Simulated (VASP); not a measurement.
# BSbH2 in VASP: a series of runs

Runs on BSbH2. Level: PBE+D3(BJ). Tasks: single point.

All numbers are computed with VASP 6.6.1; they aren't measurements. Logs are shortened: lines on timing, memory, paths and dates and some standing lists are left out, and cuts for length are marked.

## 1. The cell of the first run

The cell holds a slab with vacuum, 4 atoms: a = 3.806 Å, b = 3.806 Å, c = 32.000 Å, α = 90.00°, β = 90.00°, γ = 120.00°.

## 2. Single point, PBE+D3(BJ) (biaxial strain +0.020, then relaxed in part)

INCAR reads:

```
SYSTEM = BSbH2
  ALGO = Normal
  DIPOL = 0.5 0.5 0.496
  EDIFF = 1E-6
  ENCUT = 420
  GGA = PE
  GGA_COMPAT = .FALSE.
  IDIPOL = 3
  ISIF = 2
  ISMEAR = 0
  IVDW = 12
  LASPH = .TRUE.
  LCHARG = .FALSE.
  LDIPOL = .TRUE.
  LREAL = .FALSE.
  LWAVE = .FALSE.
  NBANDS = 18
  NELM = 120
  NELMDL = -8
  PREC = Accurate
  SIGMA = 0.02
```

KPOINTS reads:

```
k-points
0
G
  9 9 1
  0 0 0
```

POSCAR reads:

```
BSbH2
1.0
    3.8062635912      0.0000000000      0.0000000000
   -1.9031317956      3.2963209635      0.0000000000
    0.0000000000      0.0000000000     32.0000000000
B Sb H
1 1 2
Direct
    0.3333333333      0.6666666667      0.5093200923
    0.6666666667      0.3333333333      0.4900339944
    0.3333333333      0.6666666667      0.5470466035
    0.6666666667      0.3333333333      0.4364118098
```

Potentials or basis: VASP PAW PBE potentials, release 64 (B, Sb_d_GW, H).

Launch:

```bash
$ cat potpaw_PBE.64/B/POTCAR potpaw_PBE.64/Sb_d_GW/POTCAR potpaw_PBE.64/H/POTCAR > POTCAR
$ mpirun -np 1 vasp_std > vasp.out
```

OUTCAR:

```text
SYSTEM = BSbH2
   EDIFF = 1E-6
   ENCUT = 420
   GGA = PE
   ISIF = 2
   ISMEAR = 0
   IVDW = 12
   LASPH = .TRUE.
   LREAL = .FALSE.
   NELM = 120
   NELMDL = -8
   PREC = Accurate
 IVDW          = 12

 ion  position               nearest neighbor table
   1  0.333  0.667  0.509-   3 1.21   2 2.28   2 2.28   2 2.28
   2  0.667  0.333  0.490-   4 1.72   1 2.28   1 2.28   1 2.28
   3  0.333  0.667  0.547-   1 1.21
   4  0.667  0.333  0.436-   2 1.72

  LATTYP: Found a hexagonal cell.
 ALAT       =     3.8062635912
 C/A-ratio  =     8.4071949389

  Lattice vectors:

 A1 = (   3.8062635912,   0.0000000000,   0.0000000000)
 A2 = (  -1.9031317956,   3.2963209635,   0.0000000000)
 A3 = (   0.0000000000,   0.0000000000,  32.0000000000)

Analysis of symmetry for initial positions (statically):
=====================================================================
 Subroutine PRICEL returns:
 Original cell was already a primitive cell.

 Routine SETGRP: Setting up the symmetry group for a
 hexagonal supercell.

 Subroutine GETGRP returns: Found  6 space group operations
 (whereof  6 operations were pure point group operations)
 out of a pool of 24 trial point group operations.

The static configuration has the point symmetry C_3v.

Analysis of symmetry for dynamics (positions and initial velocities):
=====================================================================
 Subroutine PRICEL returns:
 Original cell was already a primitive cell.

 Routine SETGRP: Setting up the symmetry group for a
 hexagonal supercell.

 Subroutine GETGRP returns: Found  6 space group operations
 (whereof  6 operations were pure point group operations)
 out of a pool of 24 trial point group operations.

The dynamic configuration has the point symmetry C_3v.

 Subroutine INISYM returns: Found  6 space group operations
 (whereof  6 operations are pure point group operations),
 and found     1 'primitive' translations

----------------------------------------------------------------------------------------

                                     Primitive cell

  volume of cell :     401.4933

  direct lattice vectors                    reciprocal lattice vectors
     3.806263591  0.000000000  0.000000000     0.262724842  0.151684258  0.000000000
    -1.903131796  3.296320963  0.000000000     0.000000000  0.303368516  0.000000000
     0.000000000  0.000000000 32.000000000     0.000000000  0.000000000  0.031250000

  length of vectors
     3.806263591  3.806263591 32.000000000     0.303368516  0.303368516  0.031250000

  position of ions in fractional coordinates (direct lattice)
     0.333333333  0.666666667  0.509320092
     0.666666667  0.333333333  0.490033994
     0.333333333  0.666666667  0.547046604
     0.666666667  0.333333333  0.436411810

  ion indices of the primitive-cell ions
   primitive index   ion index
                 1           1
                 2           2
                 3           3
                 4           4

----------------------------------------------------------------------------------------

 KPOINTS: k-points

Automatic generation of k-mesh.
 Grid dimensions read from file:
 generate k-points for:    9    9    1

 Generating k-lattice:

  Cartesian coordinates                     Fractional coordinates (reciprocal lattice)
     0.029191649  0.016853806  0.000000000     0.111111111  0.000000000  0.000000000
     0.000000000  0.033707613  0.000000000     0.000000000  0.111111111  0.000000000
     0.000000000  0.000000000  0.031250000     0.000000000  0.000000000  1.000000000

  Length of vectors
     0.033707613  0.033707613  0.031250000

  Shift w.r.t. Gamma in fractional coordinates (k-lattice)
     0.000000000  0.000000000  0.000000000

 Subroutine IBZKPT returns following result:
 ===========================================

 Found     12 irreducible k-points:

 Following reciprocal coordinates:
            Coordinates               Weight
  0.000000  0.000000  0.000000      1.000000
  0.111111 -0.000000  0.000000      6.000000
  0.222222 -0.000000  0.000000      6.000000
  0.333333  0.000000  0.000000      6.000000
  0.444444 -0.000000  0.000000      6.000000
  0.111111  0.111111  0.000000      6.000000
  0.222222  0.111111  0.000000     12.000000
  0.333333  0.111111  0.000000     12.000000
  0.444444  0.111111  0.000000      6.000000
  0.222222  0.222222  0.000000      6.000000
  0.333333  0.222222  0.000000     12.000000
  0.333333  0.333333  0.000000      2.000000
   k-points           NKPTS =     12   k-points in BZ     NKDIM =     12   number of bands    NBANDS=     18
   number of dos      NEDOS =    301   number of ions     NIONS =      4
   total plane-waves  NPLWV = 169344
   dimension x,y,z NGX =    28 NGY =   28 NGZ =  216
   dimension x,y,z NGXF=    56 NGYF=   56 NGZF=  432
   ions per type =               1   1   2
   NGX,Y,Z   is equivalent  to a cutoff of  12.23, 12.23, 11.22 a.u.
   NGXF,Y,Z  is equivalent  to a cutoff of  24.46, 24.46, 22.44 a.u.
 SYSTEM =  BSbH2
   PREC   = accura    normal or accurate (medium, high low for compatibility)
   ISTART =      0    job   : 0-new  1-cont  2-samecut
   ICHARG =      2    charge: 1-file 2-atom 10-const
   ISPIN  =      1    spin polarized calculation?
   LNONCOLLINEAR =      F non collinear calculations
   LSORBIT =      F    spin-orbit coupling
   LASPH  =      T    aspherical Exc in radial PAW
   ENCUT  =  420.0 eV  30.87 Ry    5.56 a.u.   6.36  6.36 53.47*2*pi/ulx,y,z
   NELM   =    120;   NELMIN=  2; NELMDL= -8     # of ELM steps
   EDIFF  = 0.1E-05   stopping-criterion for ELM
   LREAL  =      F    real-space projection
   EDIFFG = 0.1E-04   stopping-criterion for IOM
   NSW    =      0    number of steps for IOM
   IBRION =     -1    ionic relax: 0-MD 1-quasi-New 2-CG
   NFREE  =      0    steps in history (QN), initial steepest desc. (CG)
   ISIF   =      2    stress and relaxation
   ISYM   =      2    0-nonsym 1-usesym 2-fastsym
   POTIM  = 0.5000    time-step for ionic-motion
   TEBEG  =    0.0;   TEEND  =   0.0 temperature during run
   PSTRESS=    0.0 pullay stress
   NELECT =      20.0000    total number of electrons
   NUPDOWN=      -1.0000    fix difference up-down
   EMIN   =  10.00;   EMAX   =-10.00  energy-range for DOS
   EFERMI =   0.00;   METHOD = LEGACY
   ISMEAR =     0;   SIGMA  =   0.02  broadening in eV -4-tet -1-fermi 0-gaus
   EFERMI_NEDOS =   21; number of points for ismear=-14 and -15
   IALGO  =     38    algorithm
   IMIX   =      4    mixing-type and parameters
     AMIX     =   0.40;   BMIX     =  1.00
     AMIX_MAG =   1.60;   BMIX_MAG =  1.00
  volume/ion in A,a.u.               =     100.37       677.35
  Fermi-wavevector in a.u.,A,eV,Ry     =   0.602364  1.138302  4.936764  0.362842
  Thomas-Fermi vector in A             =   1.654944
   LORBIT       =      0    0 simple, 1 ext, 2 COOP (PROOUT), +10 PAW based schemes
   GGA     = PE    functional components
   LHFCALC =     F    Hartree Fock is set to
   AEXX    =    0.0000 exact exchange contribution
   IVDW    =    12    specifies the selected vdW correction
   LEPSILON=     F    determine dielectric tensor
   LRPA    =     F    only Hartree local field effects (RPA)
 non-spin polarized calculation
 Gauss-broadening in eV      SIGMA  =   0.02
  energy-cutoff  :      420.00
  volume of cell :      401.49
 maximum number of plane-waves:      7893
 NGX is ok and might be reduce to    28
   NGX = 13   NGY = 13   NGZ =107

 dipolmoment           0.000000      0.000000     -0.000000 electrons x Angstroem

 number of electron      20.0000005 magnetization

 dipolmoment           0.000000      0.000000      0.019190 electrons x Angstroem

 Free energy of the ion-electron system (eV)
  ---------------------------------------------------
  ext. energy  EPLUGINS =         0.00000000
  ---------------------------------------------------
  free energy    TOTEN  =       -16.92778477 eV

  energy without entropy =      -16.92778477  energy(sigma->0) =      -16.92778477

 E-fermi :  -3.8534     XC(G=0):  -1.5929

 val. band max:       -3.9625571091   @ k =   0.0000   0.0000   0.0000
 cond. band min:      -1.5933630640   @ k =   0.0000   0.0000   0.0000
 fundamental gap:      2.3691940451
 Fermi energy:        -3.8534297941

 k-point     1 :       0.0000    0.0000    0.0000
  band No.  band energies     occupation
      1     -32.4006      2.00000
      2     -32.3300      2.00000
      3     -32.3300      2.00000
      4     -32.2887      2.00000
      5     -32.2887      2.00000
      6     -15.3747      2.00000
[... 10 lines left out ...]
     17       1.2053      0.00000
     18       1.5338      0.00000

 k-point     2 :       0.1111   -0.0000    0.0000
  band No.  band energies     occupation
      1     -32.3991      2.00000
      2     -32.3309      2.00000
      3     -32.3300      2.00000
      4     -32.2888      2.00000
      5     -32.2862      2.00000
      6     -15.2335      2.00000
[... 10 lines left out ...]
     17       1.3717      0.00000
     18       1.6902      0.00000

 k-point     3 :       0.2222   -0.0000    0.0000
  band No.  band energies     occupation
      1     -32.3954      2.00000
      2     -32.3331      2.00000
      3     -32.3300      2.00000
      4     -32.2888      2.00000
      5     -32.2796      2.00000
      6     -14.8198      2.00000
[... 10 lines left out ...]
     17       2.0427      0.00000
     18       2.2025      0.00000

 k-point     4 :       0.3333    0.0000    0.0000
  band No.  band energies     occupation
      1     -32.3915      2.00000
      2     -32.3356      2.00000
      3     -32.3303      2.00000
      4     -32.2886      2.00000
      5     -32.2720      2.00000
      6     -14.1815      2.00000
[... 123 lines left out ...]
      4     -32.2856      2.00000
      5     -32.2720      2.00000
      6     -13.8234      2.00000
[... 10 lines left out ...]
     17       2.9999      0.00000
     18       3.3154      0.00000

 k-point    11 :       0.3333    0.2222    0.0000
  band No.  band energies     occupation
      1     -32.3869      2.00000
      2     -32.3361      2.00000
      3     -32.3325      2.00000
      4     -32.2830      2.00000
      5     -32.2708      2.00000
      6     -13.2166      2.00000
[... 10 lines left out ...]
     17       4.0118      0.00000
     18       4.2424      0.00000

 k-point    12 :       0.3333    0.3333    0.0000
  band No.  band energies     occupation
      1     -32.3859      2.00000
      2     -32.3353      2.00000
      3     -32.3338      2.00000
      4     -32.2794      2.00000
      5     -32.2733      2.00000
      6     -12.9414      2.00000
[... 10 lines left out ...]
     17       4.5510      0.00000
     18       4.7420      0.00000

------------------------ aborting loop because EDIFF is reached ----------------------------------------

 vacuum level on the upper side and lower side of the slab       (xc-potential included)         0.129        -0.143

 Edisp (eV)   -0.37209

 E8    (eV) :    -0.1553

  FORCE on cell =-STRESS in cart. coord.  units (eV):
  Direction    XX          YY          ZZ          XY          YZ          ZX
  --------------------------------------------------------------------------------------
  -------------------------------------------------------------------------------------
  Total      -1.32476    -1.32476    -0.07691     0.00000    -0.00000     0.00000
  in kB      -5.28650    -5.28650    -0.30693     0.00000    -0.00000     0.00000
  external pressure =       -3.63 kB  Pullay stress =        0.00 kB

 VOLUME and BASIS-vectors are now :
 -----------------------------------------------------------------------------
  energy-cutoff  :      420.00
  volume of cell :      401.49
      direct lattice vectors                 reciprocal lattice vectors
     3.806263591  0.000000000  0.000000000     0.262724842  0.151684258  0.000000000
    -1.903131796  3.296320963  0.000000000     0.000000000  0.303368516  0.000000000
     0.000000000  0.000000000 32.000000000     0.000000000  0.000000000  0.031250000

 POSITION                                       TOTAL-FORCE (eV/Angst)
 -----------------------------------------------------------------------------------
     -0.00000      2.19755     16.29824         0.000000     -0.000000     -0.019642
      1.90313      1.09877     15.68109        -0.000000      0.000000      0.001895
     -0.00000      2.19755     17.50549        -0.000000     -0.000000      0.025568
      1.90313      1.09877     13.96518        -0.000000     -0.000000     -0.007821
 -----------------------------------------------------------------------------------
    total drift:                               -0.000001      0.000001     -0.002476

  FREE ENERGIE OF THE ION-ELECTRON SYSTEM (eV)
  ---------------------------------------------------
  free  energy   TOTEN  =       -17.2998745773 eV

  energy  without entropy=      -17.2998745773  energy(sigma->0) =      -17.29987458

 vacuum level on the upper side and lower side of the slab         1.110         0.833
```

Run time: 2.3 min. Hardware: 1 thread of Intel Xeon Platinum 8259CL at 2.50GHz (Skylake/Cascade Lake), shared host; peak memory 0.48 GiB.

Results:

```yaml
Free_energy: -17.2999 eV
Largest_force: 0.026 eV/Å
Band_gap_on_the_k_mesh: 2.37 eV
Dispersion_energy_per_atom: -0.093 eV
```

Forces in eV/Å, atoms in the order of the input:
```
B    0.000  0.000 -0.020
Sb   0.000  0.000  0.002
H    0.000  0.000  0.026
H    0.000  0.000 -0.008
```

Levels at points of the mesh, in eV from the valence-band top:
```csv
k point,band 7,band 8,band 9,band 10,band 11,band 12,band 13,band 14
"(0.00, 0.00, 0.00)",-6.13,-2.30,0.00,0.00,2.37,3.94,4.53,4.64
```

Caveat: the cell differs from its parent crystal (biaxial strain +0.020, then relaxed in part); spin-orbit coupling is left out, which moves the levels of the heavy elements.

## 3. Single point, PBE+D3(BJ)

This run uses another cell than the first one.

INCAR reads:

```
ALGO = Normal
DIPOL = 0.5 0.5 0.496
EDIFF = 1E-6
ENCUT = 420
GGA = PE
GGA_COMPAT = False
IDIPOL = 3
ISIF = 2
ISMEAR = 0
IVDW = 12
LASPH = True
LCHARG = False
LDIPOL = True
LREAL = False
LWAVE = False
NBANDS = 18
NELM = 120
NELMDL = -8
PREC = Accurate
SIGMA = 0.1
```

KPOINTS reads:

```
k-points
0
Gamma
  6 6 1
```

POSCAR reads:

```
BSbH2
1.0
    3.7315640658      0.0000000000      0.0000000000
   -1.8657820329      3.2316292768      0.0000000000
    0.0000000000      0.0000000000     32.0000000000
B Sb H
1 1 2
Direct
    0.3333333333      0.6666666667      0.5095889942
    0.6666666667      0.3333333333      0.4897353993
    0.3333333333      0.6666666667      0.5473181306
    0.6666666667      0.3333333333      0.4361699760
```

Potentials or basis: VASP PAW PBE potentials, release 64 (B, Sb_d_GW, H).

Launch:

```bash
$ cat potpaw_PBE.64/B/POTCAR potpaw_PBE.64/Sb_d_GW/POTCAR potpaw_PBE.64/H/POTCAR > POTCAR
$ mpirun -np 1 vasp_std > vasp.out
```

Run time: 97 s. Hardware: 1 thread of Intel Xeon Platinum 8259CL at 2.50GHz (Skylake/Cascade Lake), shared host; peak memory 0.45 GiB.

Results (log left out):

- Free energy: -17.3132 eV
- Largest force: 0.033 eV/Å
- Band gap on the k mesh: 2.68 eV
- Dispersion energy per atom: -0.097 eV

Forces in eV/Å, atoms in the order of the input:
```
B    0.000  0.000 -0.007
Sb   0.000  0.000  0.028
H    0.000  0.000  0.012
H    0.000  0.000 -0.033
```

Levels at points of the mesh, in eV from the valence-band top:
| k point | band 8 | band 9 | band 10 | band 11 | band 12 | band 13 |
| --- | --- | --- | --- | --- | --- | --- |
| (0.00, 0.00, 0.00) | -2.51 | 0.00 | 0.00 | 2.68 | 3.73 | 4.42 |
| (0.50, 0.00, 0.00) | -4.14 | -2.92 | -1.87 | 2.75 | 3.83 | 5.09 |

Caveat: spin-orbit coupling is left out, which moves the levels of the heavy elements.
